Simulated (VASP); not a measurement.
Input of a VASP 6.6.1 run:

File INCAR:

```
SYSTEM = Rh
PREC = Accurate
ENCUT = 520
EDIFF = 1E-6
ISMEAR = 0
SIGMA = 0.1
LREAL = .FALSE.
LASPH = .TRUE.
NELM = 60
ALGO = Fast
ISIF = 2
LWAVE = .FALSE.
LCHARG = .TRUE.
GGA = PE
LELF = .TRUE.
LVHAR = .TRUE.
NBANDS = 22
```

Contents of KPOINTS:

```
Automatic mesh
0
G
  20 20 14
  0 0 0
```

POSCAR

```
Rh
1.0
    1.8958192588      1.8958192588      0.0000000000
   -1.8958192588      1.8958192588      0.0000000000
    0.0000000000      0.0000000000      3.8529175240
Rh
2
Direct
    0.0000000000      0.0000000000      0.0000000000
    0.5000000000      0.5000000000      0.5000000000
```

Potentials or basis: VASP PAW PBE potentials, release 64 (Rh_pv).

The run is started by

```sh
$ cat potpaw_PBE.64/Rh_pv/POTCAR > POTCAR
$ mpirun -np 1 vasp_std > vasp.out
```

Question: Estimate the band gap on the k mesh.

Answer: Zero (bands 15 and 16 overlap by 2.45 eV).

Question: Predict the pressure.

Answer: 3.8 GPa.

Stress tensor (GPa, compression positive):
```
5.06 0.00 0.00
0.00 5.06 0.00
0.00 0.00 1.35
```

Caveat: the cell differs from its parent crystal (biaxial strain in the a-b plane: -1.0 %); the cell stands under pressure.

A run of the PBE single point behind this (2 atoms in its input) took 3.2 min of wall time on one MPI rank of Intel Xeon Platinum 8259CL (Skylake/Cascade Lake). The host was shared with other jobs.
